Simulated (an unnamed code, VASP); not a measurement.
**One calculation of ScAl, two programs**

```
Sc Al
1.0
     2.27803   -5.34786    0.03687
     2.10114    5.27497    0.01383
     0.04419   -0.00827    3.74595
Sc Al
2 2
Cartesian
  2.1977 -3.9739 0.9564
  2.1411 3.8248 2.8137
  2.1226 -1.0404 0.9244
  2.1610 0.8941 2.8541
```

Change from the starting cell: all atoms moved at random (sigma 0.07 Å), cell strained at random (1 %).

Alike in both runs: task single point; functional PBEsol; k mesh 8 × 8 × 8; occupations gaussian, width 0.1 eV; no spin polarisation.

|  | VASP | unnamed code |
| --- | --- | --- |
| version | VASP 6.6.1 | unnamed code |
| potentials or method | VASP PAW PBE potentials, release 64 (Sc_sv, Al), cutoff 520 eV | scalar-relativistic, plane waves, PAW |
| valence electrons in the cell | 28 | 28 |

The unnamed code gave:

| Property | Result |
| --- | --- |
| gap on the k mesh at the Fermi level (eV) | none |
| pressure (GPa) | -3.3 |
| traceless stress, the component that is largest in VASP (GPa) | -1.77 |
| rms of the force components (eV/Å) | 0.301 |

Q: Estimate VASP's values.

A: gap on the k mesh at the Fermi level (eV): none; pressure (GPa): -3.2; traceless stress, the component that is largest in VASP (GPa): -1.78; rms of the force components (eV/Å): 0.301.

VASP's potentials were made for PBE, not for PBEsol. Atom by atom the forces differ by 0.001 eV/Å (rms over components). A gap of «none» marks a metal or a gap that the smearing closes.
